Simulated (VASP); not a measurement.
Wanted: the native input for a VASP 6.6.1 run.

| Item | Value |
| --- | --- |
| Task | single point |
| Functional | PBE |
| Potentials or basis | VASP PAW PBE potentials, release 64 (Fe, Co) |
| Cutoff | 600 eV |
| k mesh | 16 × 16 × 16 |
| Occupations | gaussian, width 0.05 eV |
| Spin | no spin polarisation |
| Dipole correction | no |
| Further INCAR settings | ALGO = Normal; EDIFF = 1e-06; NBANDS = 16 |

The structure of FeCo lies in POSCAR:

```
FeCo
1.0
    2.8455196141      0.0000000000      0.0000000000
    0.0000000000      2.8455196141      0.0000000000
    0.0000000000      0.0000000000      2.8455196141
Fe Co
1 1
Direct
    0.5000000000      0.5000000000      0.5000000000
    0.0000000000      0.0000000000      0.0000000000
```

One way to write it, as run:

INCAR

```
ALGO     = Normal         # electronic algorithm
EDIFF    = 1E-6           # SCF threshold, eV
ENCUT    = 600            # plane-wave cutoff, eV
GGA      = PE             # functional
GGA_COMPAT= False        
ISIF     = 2              # what is computed and relaxed
ISMEAR   = 0              # smearing method
LASPH    = True           # aspherical terms in the spheres
LCHARG   = True           # write CHGCAR
LELF     = True           # ELF
LREAL    = False          # projectors in reciprocal space
LVHAR    = True         
LWAVE    = False          # write WAVECAR
NBANDS   = 16             # bands
NELM     = 120            # most SCF steps
PREC     = Accurate       # precision mode
SIGMA    = 0.05           # smearing width, eV
```

KPOINTS

```
k-points
0
Gamma
  16 16 16
```

Potentials or basis: VASP PAW PBE potentials, release 64 (Fe, Co).

Launch:

```sh
$ cat potpaw_PBE.64/Fe/POTCAR potpaw_PBE.64/Co/POTCAR > POTCAR
$ mpirun -np 1 vasp_std > vasp.out
```

Results of the run:

```
Pressure               : -19.0 GPa
Band gap on the k mesh : zero (an odd number of electrons rules out a gap without spin polarisation)
```

Caveat: the cell stands under tension; the run has no spin polarisation.

Run time: 46 s on 1 thread of Oxide Virtual Turin-like Processor (shared host), peak memory 0.17 GiB.
